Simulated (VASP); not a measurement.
# GaF in VASP: a series of runs

The runs below take GaF through single point, with PBE.

Program: VASP 6.6.1. These are calculated values, not measurements. Logs are shortened: lines on timing, memory, paths and dates and some standing lists are left out, and cuts for length are marked.

### 1 The cell of the first run

The structure is cubic, space group Pm-3m (No. 221). Conventional cell: a = 3.123 Å, b = 3.123 Å, c = 3.123 Å, α = 90.00°, β = 90.00°, γ = 90.00°. Ga (site symmetry m-3m) has 8 F at 2.70 Å and 6 Ga at 3.12 Å within 3.6 Å. F (site symmetry m-3m) has 8 Ga at 2.70 Å and 6 F at 3.12 Å within 3.6 Å.

### 2 Single point, PBE

INCAR reads:

```
SYSTEM = GaF
  PREC = Accurate
  ENCUT = 520
  EDIFF = 1E-6
  ISMEAR = -1
  SIGMA = 0.05
  LREAL = .False.
  LASPH = .True.
  NELM = 100
  ALGO = Normal
  ISIF = 2
  LWAVE = .False.
  LCHARG = .True.
  GGA = PE
  LELF = .True.
  LVHAR = .True.
  NBANDS = 17
```

KPOINTS reads:

```
Automatic mesh
0
Gamma
  8 8 8
  0 0 0
```

POSCAR reads:

```
GaF
1.0
    3.1231320521      0.0000000000      0.0000000000
    0.0000000000      3.1231320521      0.0000000000
    0.0000000000      0.0000000000      3.1231320521
Ga F
1 1
Direct
    0.0000000000      0.0000000000      0.0000000000
    0.5000000000      0.5000000000      0.5000000000
```

Potentials or basis: VASP PAW PBE potentials, release 64 (Ga_d, F).

On the command line:

```bash
> cat potpaw_PBE.64/Ga_d/POTCAR potpaw_PBE.64/F/POTCAR > POTCAR
> mpirun -np 1 vasp_std > vasp.out
```

OUTCAR:

```text
SYSTEM = GaF
   PREC = Accurate
   ENCUT = 520
   EDIFF = 1E-6
   ISMEAR = -1
   LREAL = .False.
   LASPH = .True.
   NELM = 100
   ISIF = 2
   GGA = PE

 ion  position               nearest neighbor table
   1  0.000  0.000  0.000-
   2  0.500  0.500  0.500-

  LATTYP: Found a simple cubic cell.
 ALAT       =     3.1231320521

  Lattice vectors:

 A1 = (   3.1231320521,   0.0000000000,   0.0000000000)
 A2 = (   0.0000000000,   3.1231320521,   0.0000000000)
 A3 = (   0.0000000000,   0.0000000000,   3.1231320521)

Analysis of symmetry for initial positions (statically):
=====================================================================
 Subroutine PRICEL returns:
 Original cell was already a primitive cell.

 Routine SETGRP: Setting up the symmetry group for a
 simple cubic supercell.

 Subroutine GETGRP returns: Found 48 space group operations
 (whereof 48 operations were pure point group operations)
 out of a pool of 48 trial point group operations.

The static configuration has the point symmetry O_h .

Analysis of symmetry for dynamics (positions and initial velocities):
=====================================================================
 Subroutine PRICEL returns:
 Original cell was already a primitive cell.

 Routine SETGRP: Setting up the symmetry group for a
 simple cubic supercell.

 Subroutine GETGRP returns: Found 48 space group operations
 (whereof 48 operations were pure point group operations)
 out of a pool of 48 trial point group operations.

The dynamic configuration has the point symmetry O_h .

 Subroutine INISYM returns: Found 48 space group operations
 (whereof 48 operations are pure point group operations),
 and found     1 'primitive' translations

----------------------------------------------------------------------------------------

                                     Primitive cell

  volume of cell :      30.4629

  direct lattice vectors                    reciprocal lattice vectors
     3.123132052  0.000000000  0.000000000     0.320191392  0.000000000  0.000000000
     0.000000000  3.123132052  0.000000000     0.000000000  0.320191392  0.000000000
     0.000000000  0.000000000  3.123132052     0.000000000  0.000000000  0.320191392

  length of vectors
     3.123132052  3.123132052  3.123132052     0.320191392  0.320191392  0.320191392

  position of ions in fractional coordinates (direct lattice)
     0.000000000  0.000000000  0.000000000
     0.500000000  0.500000000  0.500000000

  ion indices of the primitive-cell ions
   primitive index   ion index
                 1           1
                 2           2

----------------------------------------------------------------------------------------

 KPOINTS: Automatic mesh

Automatic generation of k-mesh.
 Grid dimensions read from file:
 generate k-points for:    8    8    8

 Generating k-lattice:

  Cartesian coordinates                     Fractional coordinates (reciprocal lattice)
     0.040023924  0.000000000  0.000000000     0.125000000  0.000000000  0.000000000
     0.000000000  0.040023924  0.000000000     0.000000000  0.125000000  0.000000000
     0.000000000  0.000000000  0.040023924     0.000000000  0.000000000  0.125000000

  Length of vectors
     0.040023924  0.040023924  0.040023924

  Shift w.r.t. Gamma in fractional coordinates (k-lattice)
     0.000000000  0.000000000  0.000000000

 Subroutine IBZKPT returns following result:
 ===========================================

 Found     35 irreducible k-points:

 Following reciprocal coordinates:
            Coordinates               Weight
  0.000000  0.000000  0.000000      1.000000
  0.125000  0.000000  0.000000      6.000000
  0.250000  0.000000  0.000000      6.000000
  0.375000  0.000000  0.000000      6.000000
  0.500000  0.000000  0.000000      3.000000
  0.125000  0.125000  0.000000     12.000000
[... 16 lines left out ...]
  0.375000  0.375000  0.125000     24.000000
  0.500000  0.375000  0.125000     24.000000
 [... further k-points ...]
   k-points           NKPTS =     35   k-points in BZ     NKDIM =     35   number of bands    NBANDS=     17
   number of dos      NEDOS =    301   number of ions     NIONS =      2
   total plane-waves  NPLWV =  13824
   dimension x,y,z NGX =    24 NGY =   24 NGZ =   24
   dimension x,y,z NGXF=    48 NGYF=   48 NGZF=   48
   ions per type =               1   1
   NGX,Y,Z   is equivalent  to a cutoff of  12.78, 12.78, 12.78 a.u.
   NGXF,Y,Z  is equivalent  to a cutoff of  25.55, 25.55, 25.55 a.u.
 SYSTEM =  GaF
   PREC   = accura    normal or accurate (medium, high low for compatibility)
   ISTART =      0    job   : 0-new  1-cont  2-samecut
   ICHARG =      2    charge: 1-file 2-atom 10-const
   ISPIN  =      1    spin polarized calculation?
   LNONCOLLINEAR =      F non collinear calculations
   LSORBIT =      F    spin-orbit coupling
   LASPH  =      T    aspherical Exc in radial PAW
   ENCUT  =  520.0 eV  38.22 Ry    6.18 a.u.   5.81  5.81  5.81*2*pi/ulx,y,z
   NELM   =    100;   NELMIN=  2; NELMDL= -5     # of ELM steps
   EDIFF  = 0.1E-05   stopping-criterion for ELM
   LREAL  =      F    real-space projection
   EDIFFG = 0.1E-04   stopping-criterion for IOM
   NSW    =      0    number of steps for IOM
   IBRION =     -1    ionic relax: 0-MD 1-quasi-New 2-CG
   NFREE  =      0    steps in history (QN), initial steepest desc. (CG)
   ISIF   =      2    stress and relaxation
   ISYM   =      2    0-nonsym 1-usesym 2-fastsym
   POTIM  = 0.5000    time-step for ionic-motion
   TEBEG  =    0.0;   TEEND  =   0.0 temperature during run
   PSTRESS=    0.0 pullay stress
   NELECT =      20.0000    total number of electrons
   NUPDOWN=      -1.0000    fix difference up-down
   EMIN   =  10.00;   EMAX   =-10.00  energy-range for DOS
   EFERMI =   0.00;   METHOD = LEGACY
   ISMEAR =    -1;   SIGMA  =   0.05  broadening in eV -4-tet -1-fermi 0-gaus
   EFERMI_NEDOS =   21; number of points for ismear=-14 and -15
   IALGO  =     38    algorithm
   IMIX   =      4    mixing-type and parameters
     AMIX     =   0.40;   BMIX     =  1.00
     AMIX_MAG =   1.60;   BMIX_MAG =  1.00
  volume/ion in A,a.u.               =      15.23       102.79
  Fermi-wavevector in a.u.,A,eV,Ry     =   1.422857  2.688809 27.545281  2.024521
  Thomas-Fermi vector in A             =   2.543516
   LORBIT       =      0    0 simple, 1 ext, 2 COOP (PROOUT), +10 PAW based schemes
   GGA     = PE    functional components
   LHFCALC =     F    Hartree Fock is set to
   AEXX    =    0.0000 exact exchange contribution
   IVDW    =     0    specifies the selected vdW correction
   LEPSILON=     F    determine dielectric tensor
   LRPA    =     F    only Hartree local field effects (RPA)
 non-spin polarized calculation
  energy-cutoff  :      520.00
  volume of cell :       30.46
 maximum number of plane-waves:       840
 NGX is ok and might be reduce to    24
   NGX = 11   NGY = 11   NGZ = 11

 number of electron      19.9999986 magnetization

 Free energy of the ion-electron system (eV)
  ---------------------------------------------------
  ext. energy  EPLUGINS =         0.00000000
  ---------------------------------------------------
  free energy    TOTEN  =        -7.42448902 eV

  energy without entropy =       -7.42405512  energy(sigma->0) =       -7.42427207

 E-fermi :   3.1682     XC(G=0): -10.2945

 val. band max:        2.2953535260   @ k =   0.5000   0.5000   0.3750
 cond. band min:       3.2006451336   @ k =   0.5000   0.5000   0.5000
 fundamental gap:      0.9052916076
 Fermi energy:         3.1682477709

 k-point     1 :       0.0000    0.0000    0.0000
  band No.  band energies     occupation
      1     -19.5196      2.00000
      2     -11.3753      2.00000
      3     -11.3753      2.00000
      4     -11.1883      2.00000
      5     -11.1883      2.00000
      6     -11.1883      2.00000
[... 9 lines left out ...]
     16      20.4157      0.00000
     17      26.2414      0.00000

 k-point     2 :       0.1250    0.0000    0.0000
  band No.  band energies     occupation
      1     -19.4957      2.00000
      2     -11.3737      2.00000
      3     -11.3560      2.00000
      4     -11.1964      2.00000
      5     -11.1964      2.00000
      6     -11.1876      2.00000
[... 9 lines left out ...]
     16      21.2220      0.00000
     17      24.2146      0.00000

 k-point     3 :       0.2500    0.0000    0.0000
  band No.  band energies     occupation
      1     -19.4369      2.00000
      2     -11.3698      2.00000
      3     -11.3102      2.00000
      4     -11.2158      2.00000
      5     -11.2158      2.00000
      6     -11.1861      2.00000
[... 9 lines left out ...]
     16      21.1039      0.00000
     17      22.4581      0.00000

 k-point     4 :       0.3750    0.0000    0.0000
  band No.  band energies     occupation
      1     -19.3769      2.00000
      2     -11.3658      2.00000
      3     -11.2658      2.00000
      4     -11.2350      2.00000
      5     -11.2350      2.00000
      6     -11.1845      2.00000
[... 9 lines left out ...]
     16      18.9584      0.00000
     17      21.3434      0.00000

 k-point     5 :       0.5000    0.0000    0.0000
  band No.  band energies     occupation
      1     -19.3518      2.00000
      2     -11.3642      2.00000
      3     -11.2479      2.00000
      4     -11.2430      2.00000
      5     -11.2430      2.00000
      6     -11.1838      2.00000
[... 9 lines left out ...]
     16      19.8916      0.00000
     17      20.9722      0.00000

 k-point     6 :       0.1250    0.1250    0.0000
  band No.  band energies     occupation
      1     -19.4726      2.00000
      2     -11.3635      2.00000
      3     -11.3449      2.00000
      4     -11.2037      2.00000
      5     -11.1967      2.00000
      6     -11.1943      2.00000
[... 9 lines left out ...]
     16      21.2790      0.00000
     17      22.3530      0.00000
[... 281 lines left out ...]
 k-point    21 :       0.3750    0.2500    0.1250
  band No.  band energies     occupation
      1     -19.2981      2.00000
      2     -11.3059      2.00000
      3     -11.2545      2.00000
      4     -11.2332      2.00000
      5     -11.2229      2.00000
      6     -11.2146      2.00000
[... 9 lines left out ...]
     16      19.6443      0.00000
     17      20.6950      0.00000

 k-point    22 :       0.5000    0.2500    0.1250
  band No.  band energies     occupation
      1     -19.2771      2.00000
      2     -11.3031      2.00000
      3     -11.2623      2.00000
      4     -11.2379      2.00000
      5     -11.2180      2.00000
      6     -11.2005      2.00000
[... 9 lines left out ...]
     16      20.1866      0.00000
     17      20.6023      0.00000

 k-point    23 :       0.3750    0.3750    0.1250
  band No.  band energies     occupation
      1     -19.2541      2.00000
      2     -11.2892      2.00000
      3     -11.2639      2.00000
      4     -11.2360      2.00000
      5     -11.2325      2.00000
      6     -11.1812      2.00000
[... 9 lines left out ...]
     16      18.9279      0.00000
     17      20.6368      0.00000

 k-point    24 :       0.5000    0.3750    0.1250
  band No.  band energies     occupation
      1     -19.2359      2.00000
      2     -11.2841      2.00000
      3     -11.2684      2.00000
      4     -11.2407      2.00000
      5     -11.2352      2.00000
      6     -11.1627      2.00000
[... 9 lines left out ...]
     16      18.7819      0.00000
     17      21.1859      0.00000

 [... further k-points ...]
[... 5 lines left out ...]
  --------------------------------------------------------------------------------------
  -------------------------------------------------------------------------------------
  Total        0.3422984      0.3422984      0.3422984      0.0000000      0.0000000      0.0000000
  in kB       18.0029811     18.0029811     18.0029811      0.0000000      0.0000000      0.0000000
  external PRESSURE =      18.0029811 kB  Pullay stress =       0.0000000 kB

 VOLUME and BASIS-vectors are now :
 -----------------------------------------------------------------------------
  energy-cutoff  :      520.00
  volume of cell :       30.46
      direct lattice vectors                 reciprocal lattice vectors
     3.123132052  0.000000000  0.000000000     0.320191392  0.000000000  0.000000000
     0.000000000  3.123132052  0.000000000     0.000000000  0.320191392  0.000000000
     0.000000000  0.000000000  3.123132052     0.000000000  0.000000000  0.320191392

 POSITION                                       TOTAL-FORCE (eV/Angst)
 -----------------------------------------------------------------------------------
      0.00000      0.00000      0.00000         0.000000      0.000000      0.000000
      1.56157      1.56157      1.56157         0.000000      0.000000      0.000000
 -----------------------------------------------------------------------------------
    total drift:                                0.000000      0.000000     -0.000000

  FREE ENERGIE OF THE ION-ELECTRON SYSTEM (eV)
  ---------------------------------------------------
  free  energy   TOTEN  =        -7.4244890201 eV

  energy  without entropy=       -7.4240551215  energy(sigma->0) =       -7.42427207
```

It took 9.4 s on 1 thread of Intel Xeon Platinum 8259CL at 2.50GHz (Skylake/Cascade Lake), shared host; peak memory 0.14 GiB.

Results:

* Free energy: -7.4245 eV
* Pressure: 1.8 GPa

Levels at points of the mesh, in eV from the Fermi level:
```tsv
k point	band 6	band 7	band 8	band 9	band 10	band 11	band 12	band 13	band 14	band 15
(0.00, 0.00, 0.00)	-14.36	-6.39	-3.84	-3.84	-3.84	8.37	8.37	8.37	9.63	9.63
(0.50, 0.00, 0.00)	-14.35	-7.30	-3.55	-3.55	-0.94	0.06	8.48	8.48	12.53	14.04
(0.50, 0.50, 0.00)	-14.31	-5.35	-5.35	-3.45	-2.81	3.30	3.30	9.06	10.51	16.38
(0.50, 0.50, 0.50)	-14.31	-4.44	-4.44	-4.44	0.03	2.10	2.10	2.10	11.96	11.96
```

### 3 Single point, PBE (atoms moved at random)

INCAR reads:

```
SYSTEM = GaF
PREC = Accurate ; ENCUT = 520
EDIFF = 1E-6 ; ISMEAR = -1
SIGMA = 0.05 ; LREAL = .False.
LASPH = .True. ; NELM = 60
ALGO = Normal ; ISIF = 2
LWAVE = .False. ; LCHARG = .True.
GGA = PE ; LELF = .True.
LVHAR = .True. ; NBANDS = 17
```

KPOINTS is that of step 2.

POSCAR reads:

```
GaF
1.0
    3.1659200000      0.0000000000      0.0000000000
    0.0000000000      3.1659200000      0.0000000000
    0.0000000000      0.0000000000      3.1659200000
Ga F
1 1
Direct
   -0.0012680000      0.0057530000      0.0007720000
    0.4828380000      0.4864110000      0.4945930000
```

Potentials or basis: VASP PAW PBE potentials, release 64 (Ga_d, F).

On the command line:

```bash
> cat potpaw_PBE.64/Ga_d/POTCAR potpaw_PBE.64/F/POTCAR > POTCAR
> mpirun -np 1 vasp_std > vasp.out
```

It took 49 s on 1 thread of Intel Xeon Platinum 8259CL at 2.50GHz (Skylake/Cascade Lake), shared host; peak memory 0.24 GiB.

It converged, with:

| Property | Result |
| --- | --- |
| Free energy | -7.4362 eV |
| Pressure | -0.1 GPa |
| Largest force | 0.080 eV/Å |
| Band gap on the k mesh | 0.34 eV, indirect (least direct gap 1.14 eV) |

Forces on the atoms (eV/Å):
```
Ga   0.049  0.060  0.020
F   -0.049 -0.060 -0.020
```

Levels at points of the mesh, in eV from the valence-band top:
| k point | band 8 | band 9 | band 10 | band 11 | band 12 | band 13 |
| --- | --- | --- | --- | --- | --- | --- |
| (0.00, 0.00, 0.00) | -3.46 | -3.46 | -3.46 | 8.27 | 8.31 | 8.34 |
| (0.50, 0.00, 0.00) | -3.19 | -3.19 | -0.79 | 0.34 | 8.47 | 8.48 |
| (0.00, 0.50, 0.00) | -3.19 | -3.19 | -0.80 | 0.34 | 8.47 | 8.48 |
| (0.00, 0.00, 0.50) | -3.19 | -3.19 | -0.79 | 0.35 | 8.46 | 8.48 |
| (0.50, 0.50, 0.00) | -4.88 | -3.10 | -2.61 | 3.44 | 3.44 | 9.14 |
| (0.00, 0.50, 0.50) | -4.88 | -3.09 | -2.62 | 3.44 | 3.44 | 9.15 |
| (0.50, 0.00, 0.50) | -4.88 | -3.09 | -2.63 | 3.44 | 3.44 | 9.15 |
| (0.50, 0.50, 0.50) | -4.03 | -4.02 | 0.00 | 2.34 | 2.36 | 2.37 |

Caveat: the cell differs from its parent crystal (atoms moved at random).

### 4 Single point, PBE

This run uses another cell than the first one, of 15.87 Å³/atom, 1.042 times its volume.

INCAR reads:

```
PREC = Accurate ; ENCUT = 520
EDIFF = 1E-6 ; ISMEAR = -1
SIGMA = 0.03 ; LREAL = F
LASPH = T ; NELM = 80
ALGO = Normal ; ISIF = 2
LWAVE = F ; LCHARG = T
GGA = PE ; LELF = T
LVHAR = T ; NBANDS = 17
```

KPOINTS reads:

```
regular mesh
0
Gamma
  5 5 5
```

POSCAR reads:

```
GaF
1.0
    3.1659200000      0.0000000000      0.0000000000
    0.0000000000      3.1659200000      0.0000000000
    0.0000000000      0.0000000000      3.1659200000
Ga F
1 1
Direct
    0.0000000000      0.0000000000      0.0000000000
    0.5000000000      0.5000000000      0.5000000000
```

On the command line:

```bash
> cat potpaw_PBE.64/Ga_d/POTCAR potpaw_PBE.64/F/POTCAR > POTCAR
> mpirun -np 1 vasp_std > vasp.out
```

Wall time 9.9 s (1 thread of AMD EPYC 7R13, shared host); peak memory 0.11 GiB.

The run converged. Its results:

* Free energy: -7.4433 eV
* Pressure: -0.4 GPa
* Band gap on the k mesh: 2.34 eV, indirect (least direct gap 2.80 eV)

Levels at points of the mesh, in eV from the valence-band top:
```csv
k point,band 6,band 7,band 8,band 9,band 10,band 11,band 12,band 13,band 14,band 15
"(0.00, 0.00, 0.00)",-13.12,-5.04,-2.42,-2.42,-2.42,9.36,9.36,9.36,10.81,10.81
```

### 5 Single point, PBE

This run uses another cell than the first one, of 15.87 Å³/atom, 1.042 times its volume.

INCAR reads:

```
SYSTEM = GaF
ALGO = Normal ; EDIFF = 1E-6
ENCUT = 520 ; GGA = PE
ISIF = 2 ; ISMEAR = 0
LASPH = .TRUE. ; LCHARG = .FALSE.
LREAL = .FALSE. ; LWAVE = .FALSE.
NBANDS = 17 ; NELM = 100
PREC = Accurate ; SIGMA = 0.01
```

KPOINTS reads:

```
k-points
0
G
  8 8 8
  0 0 0
```

POSCAR is that of step 4.

On the command line:

```bash
> cat potpaw_PBE.64/Ga_d/POTCAR potpaw_PBE.64/F/POTCAR > POTCAR
> mpirun -np 1 vasp_std > vasp.out
```

Run time: 20 s. Hardware: 1 thread of AMD EPYC 7R13, shared host; peak memory 0.12 GiB.

The run converged. Its results:

```yaml
Free_energy: -7.4329 eV
Pressure: -0.1 GPa
Band_gap_on_the_k_mesh: 0.33 eV, indirect (least direct gap 1.12 eV)
```

Levels at points of the mesh, in eV from the valence-band top:
| k point | band 6 | band 7 | band 8 | band 9 | band 10 | band 11 | band 12 | band 13 | band 14 | band 15 |
| --- | --- | --- | --- | --- | --- | --- | --- | --- | --- | --- |
| (0.00, 0.00, 0.00) | -14.15 | -6.08 | -3.45 | -3.45 | -3.45 | 8.32 | 8.32 | 8.32 | 9.78 | 9.78 |
| (0.50, 0.00, 0.00) | -14.15 | -6.83 | -3.18 | -3.18 | -0.79 | 0.33 | 8.46 | 8.46 | 12.55 | 14.16 |
| (0.50, 0.50, 0.00) | -14.11 | -4.87 | -4.87 | -3.08 | -2.64 | 3.44 | 3.44 | 9.15 | 10.34 | 16.14 |
| (0.50, 0.50, 0.50) | -14.11 | -4.01 | -4.01 | -4.01 | 0.00 | 2.34 | 2.34 | 2.34 | 11.95 | 11.95 |

A k mesh can miss the band edges.

### 6 The runs side by side

```tsv
cell	k mesh	smearing	gap on the mesh (eV)	pressure (GPa)
a = 3.123 Å, 2 atoms	8 × 8 × 8	fermi-dirac 0.05 eV	-	1.8
a = 3.166 Å, 2 atoms	8 × 8 × 8	fermi-dirac 0.05 eV	0.34	-0.1
a = 3.166 Å, 2 atoms	5 × 5 × 5	fermi-dirac 0.03 eV	2.34	-0.4
a = 3.166 Å, 2 atoms	8 × 8 × 8	gaussian 0.01 eV	0.33	-0.1
```

Alike in all rows: task single point; level PBE; potentials or basis VASP PAW PBE potentials, release 64 (Ga_d, F); no spin polarisation; cutoff (eV) 520.

Total energies depend on the potentials used, so only differences within one code and one set of settings carry meaning.
